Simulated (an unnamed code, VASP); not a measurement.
One calculation of Si2W, two programs

```
Si W
1.0
    -1.62206    1.62206    3.94000
     1.62206   -1.62206    3.94000
     1.62206    1.62206   -3.94000
Si W
2 1
Cartesian
  0.0000 0.0000 2.6240
  0.0000 0.0000 5.2560
  0.0000 0.0000 0.0000
```

Change from the starting cell: equal xx and yy strain of +1 %.

Alike in both runs: task single point; functional PBEsol; k mesh 18 × 18 × 18; occupations fermi-dirac, width 0.03 eV; no spin polarisation.

|  | VASP | unnamed code |
| --- | --- | --- |
| version | VASP 6.6.1 | unnamed code |
| potentials or method | VASP PAW PBE potentials, release 64 (Si, W_sv), cutoff 520 eV | all-electron LAPW, scalar-relativistic |

VASP gave:

| Quantity | Value |
| --- | --- |
| pressure (GPa) | -7.3 |
| traceless stress, the component that is largest in VASP (GPa) | 0.47 |
| rms of the force components (eV/Å) | 0.145 |

Question: Estimate the unnamed code's values.

Answer: Pressure (GPa): -7.6; traceless stress, the component that is largest in VASP (GPa): 0.48; rms of the force components (eV/Å): 0.148.

VASP's potentials were made for PBE, not for PBEsol. Atom by atom the forces differ by 0.002 eV/Å (rms over components). The unnamed code ran all-electron here, and VASP with PAW potentials.

Neither program's run includes spin-orbit coupling.

Cost of the runs:

- unnamed code: 252 s of wall time on 1 thread of an Arm Neoverse V1, started by `dft run input.yaml --threads 1 --pin off --max-ram 4096MiB --backend cpu --events-out ev --progress --plain --runs-dir out`.

Each run was timed once on a host shared with other jobs, which can slow it. A time includes anything else that the run computed. The unnamed code was a development build. These times show the scale of the cost.
